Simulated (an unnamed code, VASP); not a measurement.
## One calculation of Mg3Sb2, two programs

```
CELL_PARAMETERS angstrom
4.52066 0.00000 0.00000
-2.26033 3.91500 0.00000
0.00000 0.00000 7.14521
ATOMIC_POSITIONS crystal
Mg 0.33333 0.66667 0.63145
Mg 0.66667 0.33333 0.36855
Mg 0.00000 0.00000 0.00000
Sb 0.33333 0.66667 0.22326
Sb 0.66667 0.33333 0.77674
```

Alike in both runs: functional PBE; dispersion D3(BJ); k mesh 12 × 12 × 6; occupations gaussian, width 0.01 eV; no spin polarisation.

The unnamed code relaxed the structure, and its values are those at the end. VASP's run is a single point on that final structure, the one shown.

```csv
,VASP,unnamed code
version,VASP 6.6.1,unnamed code
potentials or method,"VASP PAW PBE potentials, release 64 (Mg, Sb)","scalar-relativistic, plane waves, PAW"
plane-wave cutoff (eV),600,420
valence electrons in the cell,16,60
```

```tsv
	VASP	unnamed code	unnamed code less VASP
gap on the k mesh at the Fermi level (eV)	0.12	0.14	+0.027
least direct gap on the mesh (eV)	1.25	1.26	+0.015
pressure (GPa)	0.0	0.0	-0.06
rms of the force components (eV/Å)	0.007	0.000	-0.0067
```

VASP's potentials hold 16 valence electrons a cell and the unnamed code's 60, so a difference there can come from the potentials and not from the codes.

Neither program's run includes spin-orbit coupling.

Time and hardware:

- unnamed code: 15 s of wall time on 2 threads of an AMD EPYC 9B45 (Zen 5), started by `dft run input.yaml --threads 2 --pin off --max-ram 5120MiB --backend cpu --events-out ev --progress --plain --runs-dir out`.

Each time is that of a single run on a host shared with other jobs, which can slow it. The unnamed code's time covers its whole relaxation, of 4 steps. The unnamed code was a development build.
